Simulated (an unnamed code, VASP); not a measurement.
## One calculation of LuH3, two programs

Contents of INCAR:

```
PREC = Accurate ; ENCUT = 520
EDIFF = 1E-7 ; ISMEAR = 0
SIGMA = 0.1 ; LREAL = F
LASPH = T ; NELM = 80
ALGO = Normal ; ISIF = 2
LWAVE = F ; LCHARG = F
GGA = PE ; NBANDS = 38
```

File KPOINTS:

```
regular mesh
0
Gamma
  6 6 4
```

The input POSCAR:

```
LuH3
1.0
    3.8047499300      0.0000000000      0.0000000000
   -1.9023749700      3.2950100900      0.0000000000
    0.0000000000      0.0000000000      6.9629591000
Lu H
2 6
Direct
    0.0000000000      0.0000000000      0.5000000000
    0.0000000000      0.0000000000      0.0000000000
    0.5000000000      0.0000000000      0.8898328500
    0.0000000000      0.5000000000      0.8898328500
    0.5000000000      0.5000000000      0.8898328500
    0.5000000000      0.0000000000      0.1101671500
    0.0000000000      0.5000000000      0.1101671500
    0.5000000000      0.5000000000      0.1101671500
```

Input for the unnamed code:

```yaml
crystal:
  lattice:
    - [3.80474993, 0.0, 0.0]
    - [-1.90237497, 3.29501009, 0.0]
    - [0.0, 0.0, 6.9629591]
  atoms:
    - { symbol: Lu, position: [0.0, 0.0, 0.5] }
    - { symbol: Lu, position: [0.0, 0.0, 0.0] }
    - { symbol: H, position: [0.5, 0.0, 0.88983285] }
    - { symbol: H, position: [0.0, 0.5, 0.88983285] }
    - { symbol: H, position: [0.5, 0.5, 0.88983285] }
    - { symbol: H, position: [0.5, 0.0, 0.11016715] }
    - { symbol: H, position: [0.0, 0.5, 0.11016715] }
    - { symbol: H, position: [0.5, 0.5, 0.11016715] }
basis:
  ecutwfc: 420
kpoints:
  mp_grid: { grid: [6, 6, 4] }
hamiltonian:
  xc: pbe
scf:
  occupations: { method: gaussian, width: 0.1 }
  lower_state_search: "off"
output:
  forces: true
  stress: true
  eigenvalues: true
```

Alike in both runs: task single point; functional PBE; k mesh 6 × 6 × 4; occupations gaussian, width 0.1 eV; no spin polarisation.

|  | VASP | unnamed code |
| --- | --- | --- |
| version | VASP 6.6.1 | unnamed code |
| potentials or method | VASP PAW PBE potentials, release 64 (Lu, H), cutoff 520 eV | scalar-relativistic, plane waves, PAW |
| valence electrons in the cell | 56 | 56 |

The unnamed code gave:

```
gap on the k mesh at the Fermi level (eV)                     : none
pressure (GPa)                                                : 2.4
traceless stress, the component that is largest in VASP (GPa) : -10.09
rms of the force components (eV/Å)                            : 0.034
```

Task: Which values does VASP return?

Result: gap on the k mesh at the Fermi level (eV): none; pressure (GPa): 2.5; traceless stress, the component that is largest in VASP (GPa): -10.25; rms of the force components (eV/Å): 0.030.

Atom by atom the forces differ by 0.004 eV/Å (rms over components). A gap of «none» marks a metal or a gap that the smearing closes. The functional is the same, so the differences come from potentials, cutoffs and numerics.

Spin-orbit coupling is off throughout.

How long it took:

|  | unnamed code | VASP |
| --- | --- | --- |
| wall time | 5.2 s | not given |
| run on | 1 thread | 1 core |
| processor | Arm Neoverse V1 | AMD EPYC 7R13 |
| launch command | `dft run input.yaml --threads 1 --pin off --max-ram 2560MiB --backend cpu --events-out ev --progress --plain --runs-dir out` | `mpirun -np 1 vasp_std > vasp.out` |

Each time is that of a single run on a shared host, so it is rough. A time includes anything else that the run computed. The unnamed code was a development build.
